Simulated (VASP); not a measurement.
# Ti2SiGe2 (P6/mmm) in VASP: relaxation of cell and atoms with PBE

Aim: the relaxation of cell and atoms of Ti2SiGe2 with PBE.

All numbers are computed with VASP 6.6.1; they aren't measurements. Logs are shortened: lines on timing, memory, paths and dates and some standing lists are left out, and cuts for length are marked.

### Step 1. The cell of the first run

Symmetry: P6/mmm, No. 191, hexagonal system. The conventional cell has a = 4.580 Å, b = 4.580 Å, c = 6.879 Å, α = 90.00°, β = 90.00°, γ = 120.00°. Within 2.6 Å of Ti (site symmetry 6mm) lie 1 Ti at 1.99 Å and 1 Si at 2.44 Å. Within 3.2 Å of Si (site symmetry 6/mmm) lie 2 Ti at 2.44 Å and 6 Ge at 2.64 Å. Ge (site symmetry -6m2) has 3 Ge at 2.64 Å and 3 Si at 2.64 Å and 6 Ti at 3.60 Å within 3.7 Å.

The cell was generated, and may not be a known phase.

### Step 2. Relaxation of cell and atoms, PBE

The input, INCAR:

```
SYSTEM = Ti2SiGe2
PREC = Accurate ; ENCUT = 600
EDIFF = 1E-6 ; ISMEAR = 0
SIGMA = 0.1 ; LREAL = .FALSE.
LASPH = .TRUE. ; NELM = 60
ALGO = Normal ; ISIF = 3
LWAVE = .FALSE. ; LCHARG = .FALSE.
GGA = PE ; IBRION = 2
NSW = 100 ; EDIFFG = -0.01
```

The input, KPOINTS:

```
regular mesh
0
G
  12 12 6
  0 0 0
```

The input, POSCAR:

```
Ti2SiGe2
1.0
    4.5797868021      0.0000000000      0.0000000000
   -2.2898934011      3.9662117146      0.0000000000
    0.0000000000      0.0000000000      6.8789119739
Ti Si Ge
2 1 2
Direct
    0.0000000000      0.0000000000      0.8553489024
    0.0000000000      0.0000000000      0.1446510976
    0.0000000000      0.0000000000      0.5000000000
    0.3333333333      0.6666666667      0.5000000000
    0.6666666667      0.3333333333      0.5000000000
```

Potentials or basis: VASP PAW PBE potentials, release 64 (Ti_sv, Si, Ge_d).

On the command line:

```
> cat potpaw_PBE.64/Ti_sv/POTCAR potpaw_PBE.64/Si/POTCAR potpaw_PBE.64/Ge_d/POTCAR > POTCAR
> mpirun -np 1 vasp_std > vasp.out
```

OUTCAR:

```text
SYSTEM = Ti2SiGe2
   PREC = Accurate
   ENCUT = 600
   EDIFF = 1E-6
   ISMEAR = 0
   LREAL = .FALSE.
   LASPH = .TRUE.
   NELM = 60
   ISIF = 3
   GGA = PE
   IBRION = 2
   NSW = 100
   EDIFFG = -0.01

 ion  position               nearest neighbor table
   1  0.000  0.000  0.855-   2 1.99   3 2.44
   2  0.000  0.000  0.145-   1 1.99   3 2.44
   3  0.000  0.000  0.500-   1 2.44   2 2.44   4 2.64   5 2.64   5 2.64   4 2.64   5 2.64   4 2.64

   4  0.333  0.667  0.500-   5 2.64   3 2.64   5 2.64   3 2.64   3 2.64   5 2.64
   5  0.667  0.333  0.500-   4 2.64   3 2.64   4 2.64   3 2.64   3 2.64   4 2.64

  LATTYP: Found a hexagonal cell.
 ALAT       =     4.5797868021
 C/A-ratio  =     1.5020157643

  Lattice vectors:

 A1 = (   4.5797868021,   0.0000000000,   0.0000000000)
 A2 = (  -2.2898934011,   3.9662117146,   0.0000000000)
 A3 = (   0.0000000000,   0.0000000000,   6.8789119739)

Analysis of symmetry for initial positions (statically):
=====================================================================
 Subroutine PRICEL returns:
 Original cell was already a primitive cell.

 Routine SETGRP: Setting up the symmetry group for a
 hexagonal supercell.

 Subroutine GETGRP returns: Found 24 space group operations
 (whereof 24 operations were pure point group operations)
 out of a pool of 24 trial point group operations.

The static configuration has the point symmetry D_6h.

Analysis of symmetry for dynamics (positions and initial velocities):
=====================================================================
 Subroutine PRICEL returns:
 Original cell was already a primitive cell.

 Routine SETGRP: Setting up the symmetry group for a
 hexagonal supercell.

 Subroutine GETGRP returns: Found 24 space group operations
 (whereof 24 operations were pure point group operations)
 out of a pool of 24 trial point group operations.

The dynamic configuration has the point symmetry D_6h.

 Subroutine INISYM returns: Found 24 space group operations
 (whereof 24 operations are pure point group operations),
 and found     1 'primitive' translations

----------------------------------------------------------------------------------------

                                     Primitive cell

  volume of cell :     124.9513

  direct lattice vectors                    reciprocal lattice vectors
     4.579786802  0.000000000  0.000000000     0.218350776  0.126064879  0.000000000
    -2.289893401  3.966211715  0.000000000     0.000000000  0.252129758  0.000000000
     0.000000000  0.000000000  6.878911974     0.000000000  0.000000000  0.145371827

  length of vectors
     4.579786802  4.579786802  6.878911974     0.252129758  0.252129758  0.145371827

  position of ions in fractional coordinates (direct lattice)
     0.000000000  0.000000000  0.855348902
     0.000000000  0.000000000  0.144651098
     0.000000000  0.000000000  0.500000000
     0.333333333  0.666666667  0.500000000
     0.666666667  0.333333333  0.500000000

  ion indices of the primitive-cell ions
   primitive index   ion index
                 1           1
                 2           2
                 3           3
                 4           4
                 5           5

----------------------------------------------------------------------------------------

 KPOINTS: regular mesh

Automatic generation of k-mesh.
 Grid dimensions read from file:
 generate k-points for:   12   12    6

 Generating k-lattice:

  Cartesian coordinates                     Fractional coordinates (reciprocal lattice)
     0.018195898  0.010505407  0.000000000     0.083333333  0.000000000  0.000000000
     0.000000000  0.021010813  0.000000000     0.000000000  0.083333333  0.000000000
     0.000000000  0.000000000  0.024228638     0.000000000  0.000000000  0.166666667

  Length of vectors
     0.021010813  0.021010813  0.024228638

  Shift w.r.t. Gamma in fractional coordinates (k-lattice)
     0.000000000  0.000000000  0.000000000

 Subroutine IBZKPT returns following result:
 ===========================================

 Found     76 irreducible k-points:

 Following reciprocal coordinates:
            Coordinates               Weight
  0.000000  0.000000  0.000000      1.000000
  0.083333  0.000000  0.000000      6.000000
  0.166667  0.000000  0.000000      6.000000
  0.250000  0.000000  0.000000      6.000000
  0.333333  0.000000  0.000000      6.000000
  0.416667  0.000000  0.000000      6.000000
[... 16 lines left out ...]
  0.250000  0.000000  0.166667     12.000000
  0.333333  0.000000  0.166667     12.000000
 [... further k-points ...]
   k-points           NKPTS =     76   k-points in BZ     NKDIM =     76   number of bands    NBANDS=     33
   number of dos      NEDOS =    301   number of ions     NIONS =      5
   total plane-waves  NPLWV =  89600
   dimension x,y,z NGX =    40 NGY =   40 NGZ =   56
   dimension x,y,z NGXF=    80 NGYF=   80 NGZF=  112
   ions per type =               2   1   2
   NGX,Y,Z   is equivalent  to a cutoff of  14.52, 14.52, 13.53 a.u.
   NGXF,Y,Z  is equivalent  to a cutoff of  29.04, 29.04, 27.07 a.u.
 SYSTEM =  Ti2SiGe2
   PREC   = accura    normal or accurate (medium, high low for compatibility)
   ISTART =      0    job   : 0-new  1-cont  2-samecut
   ICHARG =      2    charge: 1-file 2-atom 10-const
   ISPIN  =      1    spin polarized calculation?
   LNONCOLLINEAR =      F non collinear calculations
   LSORBIT =      F    spin-orbit coupling
   LASPH  =      T    aspherical Exc in radial PAW
   ENCUT  =  600.0 eV  44.10 Ry    6.64 a.u.   9.15  9.15 13.74*2*pi/ulx,y,z
   NELM   =     60;   NELMIN=  2; NELMDL= -5     # of ELM steps
   EDIFF  = 0.1E-05   stopping-criterion for ELM
   LREAL  =      F    real-space projection
   EDIFFG = -.1E-01   stopping-criterion for IOM
   NSW    =    100    number of steps for IOM
   IBRION =      2    ionic relax: 0-MD 1-quasi-New 2-CG
   NFREE  =      1    steps in history (QN), initial steepest desc. (CG)
   ISIF   =      3    stress and relaxation
   ISYM   =      2    0-nonsym 1-usesym 2-fastsym
   POTIM  = 0.5000    time-step for ionic-motion
   TEBEG  =    0.0;   TEEND  =   0.0 temperature during run
   PSTRESS=    0.0 pullay stress
   NELECT =      56.0000    total number of electrons
   NUPDOWN=      -1.0000    fix difference up-down
   EMIN   =  10.00;   EMAX   =-10.00  energy-range for DOS
   EFERMI =   0.00;   METHOD = LEGACY
   ISMEAR =     0;   SIGMA  =   0.10  broadening in eV -4-tet -1-fermi 0-gaus
   EFERMI_NEDOS =   21; number of points for ismear=-14 and -15
   IALGO  =     38    algorithm
   IMIX   =      4    mixing-type and parameters
     AMIX     =   0.40;   BMIX     =  1.00
     AMIX_MAG =   1.60;   BMIX_MAG =  1.00
  volume/ion in A,a.u.               =      24.99       168.64
  Fermi-wavevector in a.u.,A,eV,Ry     =   1.252825  2.367497 21.355315  1.569571
  Thomas-Fermi vector in A             =   2.386707
   LORBIT       =      0    0 simple, 1 ext, 2 COOP (PROOUT), +10 PAW based schemes
   GGA     = PE    functional components
   LHFCALC =     F    Hartree Fock is set to
   AEXX    =    0.0000 exact exchange contribution
   IVDW    =     0    specifies the selected vdW correction
   LEPSILON=     F    determine dielectric tensor
   LRPA    =     F    only Hartree local field effects (RPA)
 conjugate gradient relaxation of ions
 non-spin polarized calculation
 Gauss-broadening in eV      SIGMA  =   0.10
  energy-cutoff  :      600.00
  volume of cell :      124.95
 maximum number of plane-waves:      4197
 NGX is ok and might be reduce to    40

--------------------------------------- Ionic step        1  -------------------------------------------

 number of electron      56.0000015 magnetization

 Free energy of the ion-electron system (eV)
  ---------------------------------------------------
  ext. energy  EPLUGINS =         0.00000000
  ---------------------------------------------------
  free energy    TOTEN  =       -24.50757340 eV

  energy without entropy =      -24.48649980  energy(sigma->0) =      -24.49703660

------------------------ aborting loop because EDIFF is reached ----------------------------------------

  FORCE on cell =-STRESS in cart. coord.  units (eV):
  Direction    XX          YY          ZZ          XY          YZ          ZX
  --------------------------------------------------------------------------------------
  -------------------------------------------------------------------------------------
  Total        0.4015058      0.4015058      0.6766370     -0.0000000     -0.0000000      0.0000000
  in kB        5.1482716      5.1482716      8.6761169     -0.0000000     -0.0000000      0.0000000
  external PRESSURE =       6.3242201 kB  Pullay stress =       0.0000000 kB

 VOLUME and BASIS-vectors are now :
 -----------------------------------------------------------------------------
  energy-cutoff  :      600.00
  volume of cell :      124.95
      direct lattice vectors                 reciprocal lattice vectors
     4.579786802  0.000000000  0.000000000     0.218350776  0.126064879  0.000000000
    -2.289893401  3.966211715  0.000000000     0.000000000  0.252129758  0.000000000
     0.000000000  0.000000000  6.878911974     0.000000000  0.000000000  0.145371827
[... 118 lines left out ...]
 POSITION                                       TOTAL-FORCE (eV/Angst)
 -----------------------------------------------------------------------------------
      4.59073     -0.00000      5.89809        -0.000000      0.000000     -0.017716
      0.00000     -0.00000      1.00853         0.000000     -0.000000      0.017716
      0.00000     -0.00000      3.45331        -0.000000      0.000000      0.000000
     -0.00000      2.65046      3.45331         0.000000     -0.000000      0.000000
      2.29537      1.32523      3.45331        -0.000000      0.000000     -0.000000
 -----------------------------------------------------------------------------------
    total drift:                                0.000000      0.000000      0.000000

  FREE ENERGIE OF THE ION-ELECTRON SYSTEM (eV)
  ---------------------------------------------------
  free  energy   TOTEN  =       -24.5128114166 eV

  energy  without entropy=      -24.4917483054  energy(sigma->0) =      -24.50227986

--------------------------------------- Ionic step        5  -------------------------------------------

 number of electron      56.0000017 magnetization

 Free energy of the ion-electron system (eV)
  ---------------------------------------------------
  ext. energy  EPLUGINS =         0.00000000
  ---------------------------------------------------
  free energy    TOTEN  =       -24.51302902 eV

  energy without entropy =      -24.49204622  energy(sigma->0) =      -24.50253762

 E-fermi :   4.4882     XC(G=0):  -9.2313

 val. band max:        4.4872509776   @ k =   0.1667   0.0833   0.1667
 cond. band min:       4.4957761321   @ k =   0.1667   0.0833   0.3333
 fundamental gap:      0.0085251544
 Fermi energy:         4.4882323552

 k-point     1 :       0.0000    0.0000    0.0000
  band No.  band energies     occupation
      1     -52.6262      2.00000
      2     -51.8766      2.00000
      3     -29.6704      2.00000
      4     -28.9407      2.00000
      5     -28.9407      2.00000
      6     -28.4844      2.00000
[... 853 lines left out ...]
     32       5.9397      0.00000
     33       6.0760      0.00000

 [... further k-points ...]

------------------------ aborting loop because EDIFF is reached ----------------------------------------

  FORCE on cell =-STRESS in cart. coord.  units (eV):
  Direction    XX          YY          ZZ          XY          YZ          ZX
  --------------------------------------------------------------------------------------
  -------------------------------------------------------------------------------------
  Total        0.0271762      0.0271762      0.0151592     -0.0000000     -0.0000000      0.0000000
  in kB        0.3451877      0.3451877      0.1925499     -0.0000000     -0.0000000      0.0000000
  external PRESSURE =       0.2943084 kB  Pullay stress =       0.0000000 kB

 VOLUME and BASIS-vectors are now :
 -----------------------------------------------------------------------------
  energy-cutoff  :      600.00
  volume of cell :      126.14
      direct lattice vectors                 reciprocal lattice vectors
     4.595215447 -0.000000000  0.000000000     0.217617653  0.125641610  0.000000000
    -2.297607724  3.979573313  0.000000000     0.000000000  0.251283221  0.000000000
     0.000000000 -0.000000000  6.897663262    -0.000000000 -0.000000000  0.144976634

 POSITION                                       TOTAL-FORCE (eV/Angst)
 -----------------------------------------------------------------------------------
      0.00000     -0.00000      5.88961        -0.000000      0.000000     -0.003879
      0.00000     -0.00000      1.00805         0.000000     -0.000000      0.003879
      4.59522     -0.00000      3.44883        -0.000000      0.000000      0.000000
     -0.00000      2.65305      3.44883         0.000000      0.000000      0.000000
      2.29761      1.32652      3.44883        -0.000000     -0.000000     -0.000000
 -----------------------------------------------------------------------------------
    total drift:                               -0.000000      0.000000      0.000000

  FREE ENERGIE OF THE ION-ELECTRON SYSTEM (eV)
  ---------------------------------------------------
  free  energy   TOTEN  =       -24.5130290225 eV

  energy  without entropy=      -24.4920462227  energy(sigma->0) =      -24.50253762

 reached required accuracy - stopping structural energy minimisation
```

It took 19 min on 1 thread of Intel Xeon Platinum 8259CL at 2.50GHz (Skylake/Cascade Lake), shared host; peak memory 0.56 GiB.

What came out:

```
Free energy                           : -24.5130 eV
Relaxed volume                        : 25.23 Å³/atom
Relaxed cell                          : a = 4.595 Å, b = 4.595 Å, c = 6.898 Å, α = 90.00°, β = 90.00°, γ = 120.00°
Space group after relaxing (to 0.1 Å) : P6/mmm (No. 191)
Energy gained by relaxing             : 1.1 meV/atom
Ionic steps                           : 5
Pressure after relaxing               : 0.0 GPa
Largest force after relaxing          : 0.004 eV/Å
Band gap on the k mesh                : zero (bands 28 and 29 overlap by 1.51 eV)
```

Forces on the atoms (eV/Å):
```
Ti   0.000  0.000 -0.004
Ti   0.000  0.000  0.004
Si   0.000  0.000  0.000
Ge   0.000  0.000  0.000
Ge   0.000  0.000  0.000
```

The path:
| step | energy change (eV) | largest force (eV/Å) | pressure (GPa) | volume (Å³) |
| --- | --- | --- | --- | --- |
| 1 | 0.0000 | 0.3160 | 0.63 | 124.95 |
| 2 | -0.0036 | 0.1323 | -0.35 | 126.74 |
| 3 | -0.0052 | 0.0133 | -0.02 | 126.08 |
| 4 | -0.0052 | 0.0177 | 0.03 | 126.05 |
| 5 | -0.0055 | 0.0039 | 0.03 | 126.14 |

Final structure:
```
Ti Si Ge
1.0
     4.59522    0.00000    0.00000
    -2.29761    3.97957    0.00000
     0.00000    0.00000    6.89766
Ti Si Ge
2 1 2
Direct
  0.00000 0.00000 0.85386
  0.00000 0.00000 0.14614
  0.00000 0.00000 0.50000
  0.33333 0.66667 0.50000
  0.66667 0.33333 0.50000
```

Levels at points of the mesh, in eV from the Fermi level:
```csv
k point,band 26,band 27,band 28,band 29,band 30,band 31
"(0.00, 0.00, 0.00)",-2.80,-2.15,-0.24,-0.24,0.39,0.39
"(0.50, 0.00, 0.00)",-0.62,-0.55,-0.07,0.44,0.66,1.20
"(0.00, 0.00, 0.50)",-2.78,-1.74,-0.83,-0.83,0.16,0.16
"(0.50, 0.00, 0.50)",-1.12,-0.91,0.67,0.71,1.46,1.71
```

Caveat: atoms lie so close that the PAW spheres overlap strongly, which falsifies energies and pressures.
